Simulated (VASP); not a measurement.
# ErSc2Sb3 (Immm) in VASP: notebook

The runs below take ErSc2Sb3 through single point, with PBE.

Program: VASP 6.6.1. These are calculated values, not measurements. Logs are shortened: lines on timing, memory, paths and dates and some standing lists are left out, and cuts for length are marked.

## Step 1: The cell of the first run

The structure is orthorhombic, space group Immm (No. 71). The conventional cell has a = 4.292 Å, b = 5.964 Å, c = 12.450 Å, α = 90.00°, β = 90.00°, γ = 90.00°. Er (site symmetry mmm) has 6 Sb at 2.98 to 3.05 Å within 3.9 Å. Within 3.9 Å of Sc (site symmetry mm2) lie 6 Sb at 2.94 to 2.98 Å. Within 3.9 Å of Sb (site symmetry mm2) lie 4 Sc at 2.94 to 2.98 Å and 2 Er at 3.05 Å. Sb (site symmetry mmm) has 4 Sc at 2.96 Å and 2 Er at 2.98 Å within 3.9 Å.

The cell was generated, and may not be a known phase.

## Step 2: Single point, PBE

INCAR reads:

```
  PREC = Accurate
  ENCUT = 500
  EDIFF = 1E-6
  ISMEAR = 0
  SIGMA = 0.1
  LREAL = F
  LASPH = T
  NELM = 200
  ALGO = Normal
  ISIF = 2
  LWAVE = F
  LCHARG = F
  GGA = PE
  NBANDS = 32
  GGA_COMPAT = F
  LMAXMIX = 6
```

KPOINTS reads:

```
Automatic mesh
0
Gamma
  6 6 6
```

POSCAR reads:

```
ErSc2Sb3
1.0
   -2.1459295638      2.9817685138      6.2250400564
    2.1459295638     -2.9817685138      6.2250400564
    2.1459295638      2.9817685138     -6.2250400564
Er Sc Sb
1 2 3
Direct
    0.0000000000      0.5000000000      0.5000000000
    0.6642962617      0.1642962617      0.5000000000
    0.3357037383      0.8357037383      0.5000000000
    0.1737189612      0.1737189612      0.0000000000
    0.8262810388      0.8262810388      0.0000000000
    0.5000000000      0.5000000000      0.0000000000
```

Potentials or basis: VASP PAW PBE potentials, release 64 (Er_3, Sc_sv, Sb), 4f in core.

Command:

```console
$ cat potpaw_PBE.64/Er_3/POTCAR potpaw_PBE.64/Sc_sv/POTCAR potpaw_PBE.64/Sb/POTCAR > POTCAR
$ mpirun -np 1 vasp_std > vasp.out
```

OUTCAR:

```text
PREC = Accurate
   ENCUT = 500
   EDIFF = 1E-6
   ISMEAR = 0
   LREAL = F
   LASPH = T
   NELM = 200
   ISIF = 2
   GGA = PE

 ion  position               nearest neighbor table
   1  0.000  0.500  0.500-   6 2.98   6 2.98   5 3.05   4 3.05   5 3.05   4 3.05
   2  0.664  0.164  0.500-   5 2.94   5 2.94   6 2.96   6 2.96   4 2.98   4 2.98
   3  0.336  0.836  0.500-   4 2.94   4 2.94   6 2.96   6 2.96   5 2.98   5 2.98
   4  0.174  0.174  0.000-   3 2.94   3 2.94   2 2.98   2 2.98   1 3.05   1 3.05
   5  0.826  0.826  0.000-   2 2.94   2 2.94   3 2.98   3 2.98   1 3.05   1 3.05
   6  0.500  0.500  0.000-   2 2.96   3 2.96   2 2.96   3 2.96   1 2.98   1 2.98

  LATTYP: Found a body centered orthorhombic cell.
 ALAT       =     4.2918591276
 B/A-ratio  =     1.3894997134
 C/A-ratio  =     2.9008594510

  Lattice vectors:

 A1 = (  -2.1459295638,   2.9817685138,   6.2250400564)
 A2 = (   2.1459295638,  -2.9817685138,   6.2250400564)
 A3 = (   2.1459295638,   2.9817685138,  -6.2250400564)

Analysis of symmetry for initial positions (statically):
=====================================================================
 Subroutine PRICEL returns:
 Original cell was already a primitive cell.

 Routine SETGRP: Setting up the symmetry group for a
 body centered orthorhombic supercell.

 Subroutine GETGRP returns: Found  8 space group operations
 (whereof  8 operations were pure point group operations)
 out of a pool of  8 trial point group operations.

The static configuration has the point symmetry D_2h.

Analysis of symmetry for dynamics (positions and initial velocities):
=====================================================================
 Subroutine PRICEL returns:
 Original cell was already a primitive cell.

 Routine SETGRP: Setting up the symmetry group for a
 body centered orthorhombic supercell.

 Subroutine GETGRP returns: Found  8 space group operations
 (whereof  8 operations were pure point group operations)
 out of a pool of  8 trial point group operations.

The dynamic configuration has the point symmetry D_2h.

 Subroutine INISYM returns: Found  8 space group operations
 (whereof  8 operations are pure point group operations),
 and found     1 'primitive' translations

----------------------------------------------------------------------------------------

                                     Primitive cell

  volume of cell :     159.3278

  direct lattice vectors                    reciprocal lattice vectors
    -2.145929564  2.981768514  6.225040056     0.000000000  0.167685720  0.080320768
     2.145929564 -2.981768514  6.225040056     0.232999260  0.000000000  0.080320768
     2.145929564  2.981768514 -6.225040056     0.232999260  0.167685720  0.000000000

  length of vectors
     7.228214224  7.228214224  7.228214224     0.185929897  0.246455028  0.287066466

  position of ions in fractional coordinates (direct lattice)
     0.000000000  0.500000000  0.500000000
     0.664296262  0.164296262  0.500000000
     0.335703738  0.835703738  0.500000000
     0.173718961  0.173718961  0.000000000
     0.826281039  0.826281039  0.000000000
     0.500000000  0.500000000  0.000000000

  ion indices of the primitive-cell ions
   primitive index   ion index
                 1           1
                 2           2
                 3           3
                 4           4
                 5           5
                 6           6

----------------------------------------------------------------------------------------

 KPOINTS: Automatic mesh

Automatic generation of k-mesh.
 Grid dimensions read from file:
 generate k-points for:    6    6    6

 Generating k-lattice:

  Cartesian coordinates                     Fractional coordinates (reciprocal lattice)
     0.000000000  0.027947620  0.013386795     0.166666667  0.000000000 -0.000000000
     0.038833210  0.000000000  0.013386795     0.000000000  0.166666667  0.000000000
     0.038833210  0.027947620  0.000000000    -0.000000000  0.000000000  0.166666667

  Length of vectors
     0.030988316  0.041075838  0.047844411

  Shift w.r.t. Gamma in fractional coordinates (k-lattice)
     0.000000000  0.000000000  0.000000000

 Subroutine IBZKPT returns following result:
 ===========================================

 Found     46 irreducible k-points:

 Following reciprocal coordinates:
            Coordinates               Weight
  0.000000  0.000000  0.000000      1.000000
  0.166667  0.000000  0.000000      4.000000
  0.333333  0.000000  0.000000      4.000000
  0.500000 -0.000000  0.000000      2.000000
 -0.000000  0.166667  0.000000      4.000000
  0.166667  0.166667  0.000000      8.000000
[... 16 lines left out ...]
 -0.166667  0.166667  0.166667      2.000000
  0.166667  0.333333  0.166667      4.000000
 [... further k-points ...]
   k-points           NKPTS =     46   k-points in BZ     NKDIM =     46   number of bands    NBANDS=     32
   number of dos      NEDOS =    301   number of ions     NIONS =      6
   total plane-waves  NPLWV = 157464
   dimension x,y,z NGX =    54 NGY =   54 NGZ =   54
   dimension x,y,z NGXF=   108 NGYF=  108 NGZF=  108
   ions per type =               1   2   3
   NGX,Y,Z   is equivalent  to a cutoff of  12.42, 12.42, 12.42 a.u.
   NGXF,Y,Z  is equivalent  to a cutoff of  24.84, 24.84, 24.84 a.u.
 SYSTEM =  unknown system
   PREC   = accura    normal or accurate (medium, high low for compatibility)
   ISTART =      0    job   : 0-new  1-cont  2-samecut
   ICHARG =      2    charge: 1-file 2-atom 10-const
   ISPIN  =      1    spin polarized calculation?
   LNONCOLLINEAR =      F non collinear calculations
   LSORBIT =      F    spin-orbit coupling
   LASPH  =      T    aspherical Exc in radial PAW
   ENCUT  =  500.0 eV  36.75 Ry    6.06 a.u.  13.18 13.18 13.18*2*pi/ulx,y,z
   NELM   =    200;   NELMIN=  2; NELMDL= -5     # of ELM steps
   EDIFF  = 0.1E-05   stopping-criterion for ELM
   LREAL  =      F    real-space projection
   EDIFFG = 0.1E-04   stopping-criterion for IOM
   NSW    =      0    number of steps for IOM
   IBRION =     -1    ionic relax: 0-MD 1-quasi-New 2-CG
   NFREE  =      0    steps in history (QN), initial steepest desc. (CG)
   ISIF   =      2    stress and relaxation
   ISYM   =      2    0-nonsym 1-usesym 2-fastsym
   POTIM  = 0.5000    time-step for ionic-motion
   TEBEG  =    0.0;   TEEND  =   0.0 temperature during run
   PSTRESS=    0.0 pullay stress
   NELECT =      46.0000    total number of electrons
   NUPDOWN=      -1.0000    fix difference up-down
   EMIN   =  10.00;   EMAX   =-10.00  energy-range for DOS
   EFERMI =   0.00;   METHOD = LEGACY
   ISMEAR =     0;   SIGMA  =   0.10  broadening in eV -4-tet -1-fermi 0-gaus
   EFERMI_NEDOS =   21; number of points for ismear=-14 and -15
   IALGO  =     38    algorithm
   IMIX   =      4    mixing-type and parameters
     AMIX     =   0.40;   BMIX     =  1.00
     AMIX_MAG =   1.60;   BMIX_MAG =  1.00
  volume/ion in A,a.u.               =      26.55       179.20
  Fermi-wavevector in a.u.,A,eV,Ry     =   1.082007  2.044698 15.928887  1.170740
  Thomas-Fermi vector in A             =   2.218038
   LORBIT       =      0    0 simple, 1 ext, 2 COOP (PROOUT), +10 PAW based schemes
   GGA     = PE    functional components
   LHFCALC =     F    Hartree Fock is set to
   AEXX    =    0.0000 exact exchange contribution
   IVDW    =     0    specifies the selected vdW correction
   LEPSILON=     F    determine dielectric tensor
   LRPA    =     F    only Hartree local field effects (RPA)
 non-spin polarized calculation
 Gauss-broadening in eV      SIGMA  =   0.10
  energy-cutoff  :      500.00
  volume of cell :      159.33
 maximum number of plane-waves:      4072
 NGX is ok and might be reduce to    54

 number of electron      46.0000003 magnetization

 Free energy of the ion-electron system (eV)
  ---------------------------------------------------
  ext. energy  EPLUGINS =         0.00000000
  ---------------------------------------------------
  free energy    TOTEN  =       -35.27306556 eV

  energy without entropy =      -35.26821463  energy(sigma->0) =      -35.27064009

 E-fermi :   5.6961     XC(G=0):  -9.9378

 val. band max:        5.6436045546   @ k =   0.1667  -0.1667   0.1667
 cond. band min:       5.7082049594   @ k =  -0.1667  -0.1667   0.1667
 fundamental gap:      0.0646004048
 Fermi energy:         5.6961386332

 k-point     1 :       0.0000    0.0000    0.0000
  band No.  band energies     occupation
      1     -44.3211      2.00000
      2     -44.3194      2.00000
      3     -22.9560      2.00000
      4     -22.9554      2.00000
      5     -22.9436      2.00000
      6     -22.9403      2.00000
[... 24 lines left out ...]
     31       7.4790      0.00000
     32       7.9944      0.00000

 k-point     2 :       0.1667    0.0000    0.0000
  band No.  band energies     occupation
      1     -44.3211      2.00000
      2     -44.3195      2.00000
      3     -22.9566      2.00000
      4     -22.9551      2.00000
      5     -22.9433      2.00000
      6     -22.9403      2.00000
[... 24 lines left out ...]
     31       7.7989      0.00000
     32       7.9634      0.00000

 k-point     3 :       0.3333    0.0000    0.0000
  band No.  band energies     occupation
      1     -44.3208      2.00000
      2     -44.3198      2.00000
      3     -22.9577      2.00000
      4     -22.9541      2.00000
      5     -22.9432      2.00000
      6     -22.9403      2.00000
[... 24 lines left out ...]
     31       8.0568      0.00000
     32       8.4638      0.00000

 k-point     4 :       0.5000   -0.0000    0.0000
  band No.  band energies     occupation
      1     -44.3205      2.00000
      2     -44.3201      2.00000
      3     -22.9583      2.00000
      4     -22.9536      2.00000
      5     -22.9433      2.00000
      6     -22.9403      2.00000
[... 24 lines left out ...]
     31       8.2098      0.00000
     32       8.5379      0.00000

 k-point     5 :      -0.0000    0.1667    0.0000
  band No.  band energies     occupation
      1     -44.3209      2.00000
      2     -44.3193      2.00000
      3     -22.9550      2.00000
      4     -22.9544      2.00000
      5     -22.9449      2.00000
      6     -22.9441      2.00000
[... 584 lines left out ...]
     31       8.3263      0.00000
     32       8.4695      0.00000

 k-point    22 :       0.3333    0.1667    0.1667
  band No.  band energies     occupation
      1     -44.3201      2.00000
      2     -44.3196      2.00000
      3     -22.9571      2.00000
      4     -22.9556      2.00000
      5     -22.9509      2.00000
      6     -22.9440      2.00000
[... 24 lines left out ...]
     31       8.2802      0.00000
     32       8.5849      0.00000

 k-point    23 :      -0.1667    0.1667    0.1667
  band No.  band energies     occupation
      1     -44.3204      2.00000
      2     -44.3192      2.00000
      3     -22.9551      2.00000
      4     -22.9518      2.00000
      5     -22.9515      2.00000
      6     -22.9476      2.00000
[... 24 lines left out ...]
     31       7.8000      0.00000
     32       7.9089      0.00000

 k-point    24 :       0.1667    0.3333    0.1667
  band No.  band energies     occupation
      1     -44.3200      2.00000
      2     -44.3194      2.00000
      3     -22.9590      2.00000
      4     -22.9580      2.00000
      5     -22.9501      2.00000
      6     -22.9443      2.00000
[... 24 lines left out ...]
     31       8.3470      0.00000
     32       8.5007      0.00000

 [... further k-points ...]
[... 5 lines left out ...]
  --------------------------------------------------------------------------------------
  -------------------------------------------------------------------------------------
  Total       -0.4830050      0.8902328      1.0758089      0.0000000      0.0000000      0.0000000
  in kB       -4.8570293      8.9520534     10.8181792      0.0000000      0.0000000      0.0000000
  external PRESSURE =       4.9710678 kB  Pullay stress =       0.0000000 kB

 VOLUME and BASIS-vectors are now :
 -----------------------------------------------------------------------------
  energy-cutoff  :      500.00
  volume of cell :      159.33
      direct lattice vectors                 reciprocal lattice vectors
    -2.145929564  2.981768514  6.225040056     0.000000000  0.167685720  0.080320768
     2.145929564 -2.981768514  6.225040056     0.232999260  0.000000000  0.080320768
     2.145929564  2.981768514 -6.225040056     0.232999260  0.167685720  0.000000000

 POSITION                                       TOTAL-FORCE (eV/Angst)
 -----------------------------------------------------------------------------------
      2.14593      0.00000      0.00000        -0.000000      0.000000      0.000000
      0.00000      2.98177      2.04550        -0.000000      0.000000      0.005576
      2.14593     -0.00000      4.17954         0.000000     -0.000000     -0.005576
      0.00000      0.00000      2.16281         0.000000     -0.000000     -0.003852
      0.00000      0.00000     10.28727         0.000000      0.000000      0.003852
      0.00000      0.00000      6.22504        -0.000000      0.000000      0.000000
 -----------------------------------------------------------------------------------
    total drift:                               -0.000000      0.000000     -0.000000

  FREE ENERGIE OF THE ION-ELECTRON SYSTEM (eV)
  ---------------------------------------------------
  free  energy   TOTEN  =       -35.2730655628 eV

  energy  without entropy=      -35.2682146268  energy(sigma->0) =      -35.27064009
```

It took 11 min on 1 thread of AMD EPYC 7R43 (Zen 3), shared host; peak memory 0.48 GiB.

What came out:

```
Free energy            : -35.2731 eV
Pressure               : 0.5 GPa
Largest force          : 0.006 eV/Å
Band gap on the k mesh : zero (bands 23 and 24 overlap by 1.36 eV)
```

Forces in eV/Å, atoms in the order of the input:
```
Er   0.000  0.000  0.000
Sc   0.000  0.000  0.006
Sc   0.000  0.000 -0.006
Sb   0.000  0.000 -0.004
Sb   0.000  0.000  0.004
Sb   0.000  0.000  0.000
```

Caveat: spin-orbit coupling is left out, which moves the levels of the heavy elements; the 4f electrons are frozen in the core, so they carry no moment and show no levels. Spin polarisation is off, so any magnetic state and its effect on volume and gap are missing.

## Step 3: Single point, PBE

This run uses another cell than the first one, of 26.68 Å³/atom.

INCAR reads:

```
SYSTEM = ErSc2Sb3
PREC = Accurate
ENCUT = 500
EDIFF = 1E-6
ISMEAR = 0
SIGMA = 0.1
LREAL = .FALSE.
LASPH = .TRUE.
NELM = 200
ALGO = Normal
ISIF = 2
LWAVE = .FALSE.
LCHARG = .FALSE.
GGA = PE
NBANDS = 32
GGA_COMPAT = .FALSE.
LMAXMIX = 6
```

KPOINTS reads:

```
Automatic mesh
0
G
  6 6 6
  0 0 0
```

POSCAR reads:

```
ErSc2Sb3
1.0
   -2.1108092565      2.9956120671      6.3283744663
    2.1108092565     -2.9956120671      6.3283744663
    2.1108092565      2.9956120671     -6.3283744663
Er Sc Sb
1 2 3
Direct
    0.0000000000      0.5000000000      0.5000000000
    0.6646095740      0.1646095740      0.5000000000
    0.3353904260      0.8353904260      0.5000000000
    0.1733913763      0.1733913763      1.0000000000
    0.8266086237      0.8266086237      1.0000000000
    0.5000000000      0.5000000000      1.0000000000
```

Potentials or basis: VASP PAW PBE potentials, release 64 (Er_3, Sc_sv, Sb), 4f in core.

Command:

```console
$ cat potpaw_PBE.64/Er_3/POTCAR potpaw_PBE.64/Sc_sv/POTCAR potpaw_PBE.64/Sb/POTCAR > POTCAR
$ mpirun -np 1 vasp_std > vasp.out
```

It took 12 min on 1 thread of AMD EPYC 7R43 (Zen 3), shared host; peak memory 0.49 GiB.

Results (log left out):

```yaml
Free_energy: -35.2888 eV
Pressure: 0.2 GPa
Largest_force: 0.021 eV/Å
Band_gap_on_the_k_mesh: zero (bands 23 and 24 overlap by 1.34 eV)
```

Forces in eV/Å, atoms in the order of the input:
```
Er   0.000  0.000  0.000
Sc   0.000  0.000 -0.005
Sc   0.000  0.000  0.005
Sb   0.000  0.000  0.021
Sb   0.000  0.000 -0.021
Sb   0.000  0.000  0.000
```

Levels at points of the mesh, in eV from the Fermi level:
```
           k point  band 20  band 21  band 22  band 23  band 24  band 25  band 26  band 27
(0.00, 0.00, 0.00)    -1.46     0.81     0.84     0.87     1.02     1.03     1.04     1.20
(0.50, 0.00, 0.00)    -1.43    -1.33    -0.99    -0.90     0.75     0.94     1.54     1.96
(0.00, 0.50, 0.00)    -1.67    -1.49    -0.86    -0.82    -0.47     1.21     1.27     1.69
(0.50, 0.50, 0.00)    -2.00    -1.68    -1.64    -1.60     1.47     1.60     1.76     1.81
(0.50, 0.50, 0.50)    -1.18    -1.05    -0.86    -0.82    -0.47     1.12     1.38     1.50
```

Caveat: spin-orbit coupling is left out, which moves the levels of the heavy elements; the 4f electrons are frozen in the core, so they carry no moment and show no levels.

The gap in the log of VASP goes by the Fermi energy; the results here count the filled bands.